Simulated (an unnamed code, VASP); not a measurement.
## Two plane-wave programs on HgTe

```xyz
4
Lattice="2.9838 -3.3898 0.0000 2.9838 3.3898 0.0000 0.0000 0.0000 5.3537" Properties=species:S:1:pos:R:3 pbc="T T T"
Hg    2.9838    0.8986    4.0153
Hg    2.9838   -0.8986    1.3384
Te    2.9838   -2.1622    4.0153
Te    2.9838    2.1622    1.3384
```

Alike in both runs: functional PBEsol; k mesh 4 × 4 × 4; no spin polarisation.

The unnamed code relaxed the structure, and its values are those at the end. VASP's run is a single point on that final structure, the one shown.

|  | VASP | unnamed code |
| --- | --- | --- |
| version | VASP 6.6.1 | unnamed code |
| potentials or method | VASP PAW PBE potentials, release 64 (Hg, Te), cutoff 520 eV | plane waves, PAW |
| occupations | gaussian, width 0.1 eV | gaussian |
| valence electrons in the cell | 36 | 72 |

The unnamed code gave:

| Quantity | Value |
| --- | --- |
| pressure (GPa) | 0.0 |
| rms of the force components (eV/Å) | 0.002 |

Task: Which values does VASP return?

Result: Pressure (GPa): 0.2; rms of the force components (eV/Å): 0.008.

VASP's potentials were made for PBE, not for PBEsol. VASP's potentials hold 36 valence electrons a cell and the unnamed code's 72, so a difference there can come from the potentials and not from the codes.

Spin-orbit coupling is off throughout.
